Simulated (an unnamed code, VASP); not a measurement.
As2P3: VASP beside the unnamed code

```
P As
1.0
     4.40842    0.00000    0.00000
    -2.20421    3.81780    0.00000
     0.00000    0.00000    5.32276
P As
3 2
Cartesian
  0.0000 0.0000 0.0000
  0.0000 2.5452 3.3267
  2.2042 1.2726 1.9960
  0.0000 2.5452 0.7345
  2.2042 1.2726 4.5882
```

Alike in both runs: task relaxation of cell and atoms; functional PBE; k mesh 6 × 6 × 4; occupations gaussian, width 0.1 eV; no spin polarisation.

```csv
,VASP,unnamed code
version,VASP 6.6.1,unnamed code
potentials or method,"VASP PAW PBE potentials, release 64 (P, As), cutoff 600 eV","scalar-relativistic, plane waves, PAW"
valence electrons in the cell,25,45
```

```tsv
	VASP	unnamed code	unnamed code less VASP
gap on the k mesh at the Fermi level, each at its own relaxed structure (eV)	none	none	-
relaxed volume (Å³/atom)	20.86	20.92	+0.062
relaxed cell length with the largest relative difference (Å)	4.157	4.162	+0.0051
```

A gap of «none» marks a metal or a gap that the smearing closes. VASP's potentials hold 25 valence electrons a cell and the unnamed code's 45, so a difference there can come from the potentials and not from the codes.

Noted on VASP's run: the volume moved by over 15 %.

Run times:

- unnamed code: 29 s of wall time on 1 thread of an Intel Xeon 6975P-C (Granite Rapids), started by `dft run input.yaml --threads 1 --pin off --max-ram 2560MiB --backend cpu --events-out ev --progress --plain --runs-dir out`.

Each time is that of a single run on a shared host, so it is rough. The unnamed code's time covers its whole relaxation, of 14 steps. The unnamed code was a development build. These times show the scale of the cost.
